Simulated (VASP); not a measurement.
**PtW (an interface model): single point with PBEsol**

The system is PtW (an interface model).

```
CELL_PARAMETERS angstrom
2.77003 -0.00046 -0.05060
-0.00046 2.77003 -0.05060
14.24295 14.24295 19.96592
ATOMIC_POSITIONS crystal
Pt 0.35017 0.35017 0.01840
Pt 0.34256 0.34256 0.11975
Pt 0.35869 0.35869 0.21626
Pt 0.37483 0.37483 0.31278
Pt 0.36722 0.36722 0.41413
W 0.40883 0.40883 0.50566
W 0.38569 0.38569 0.61048
W 0.35869 0.35869 0.71626
W 0.33169 0.33169 0.82205
W 0.30856 0.30856 0.92687
```

```json
{"Program": "VASP 6.6.1", "Task": "single point", "Functional": "PBEsol", "Potentials or basis": "VASP PAW PBE potentials, release 64 (Pt, W_sv)", "Cutoff": "400 eV", "k mesh": "12 × 12 × 2", "Occupations": "gaussian, width 0.1 eV", "Spin": "no spin polarisation", "Dipole correction": "no", "Further INCAR settings": "ALGO = Normal; EDIFF = 1e-06; NBANDS = 71"}
```

```
Pressure               : -5.0 GPa
Largest force          : 0.040 eV/Å
Band gap on the k mesh : zero (bands 60 and 61 overlap by 2.46 eV)
```

Forces in eV/Å, atoms in the order of the input:
```
Pt   0.002  0.002  0.040
Pt  -0.001 -0.001  0.003
Pt   0.000  0.000  0.000
Pt   0.001  0.001 -0.003
Pt  -0.002 -0.002 -0.040
W    0.002  0.002 -0.006
W    0.002  0.002 -0.003
W    0.000  0.000  0.000
W   -0.002 -0.002  0.003
W   -0.002 -0.002  0.006
```

Stress tensor (GPa, compression positive):
```
-7.54  0.06  0.13
 0.06 -7.54  0.13
 0.13  0.13  0.19
```

Levels at points of the mesh, in eV from the Fermi level:
```csv
k point,band 57,band 58,band 59,band 60,band 61,band 62,band 63,band 64,band 65,band 66
"(0.00, 0.00, 0.00)",-0.51,-0.20,-0.20,-0.18,-0.05,0.13,0.13,0.17,0.32,0.81
"(0.50, 0.00, 0.00)",-0.45,-0.35,-0.07,-0.04,-0.01,0.03,0.42,0.82,0.86,0.93
"(0.50, 0.50, 0.00)",0.68,0.68,1.26,1.76,2.48,2.48,2.53,2.54,2.54,3.39
"(0.00, 0.00, 0.50)",-0.71,-0.51,-0.13,-0.13,-0.05,0.02,0.02,0.23,0.79,0.87
"(0.50, 0.00, 0.50)",-0.46,-0.43,-0.40,-0.33,-0.10,0.01,0.43,0.85,1.03,1.05
"(0.50, 0.50, 0.50)",0.90,0.90,1.24,1.41,1.41,1.77,2.53,3.39,3.55,3.55
```

Run time: 17 min on 1 thread of Intel(R) Xeon(R) 6975P-C (Granite Rapids), with other jobs on the host, peak memory 0.57 GiB.

Caveat: the PAW data sets were made with another functional, which shifts forces and pressure a little; spin-orbit coupling is left out, which moves the levels of the heavy elements.
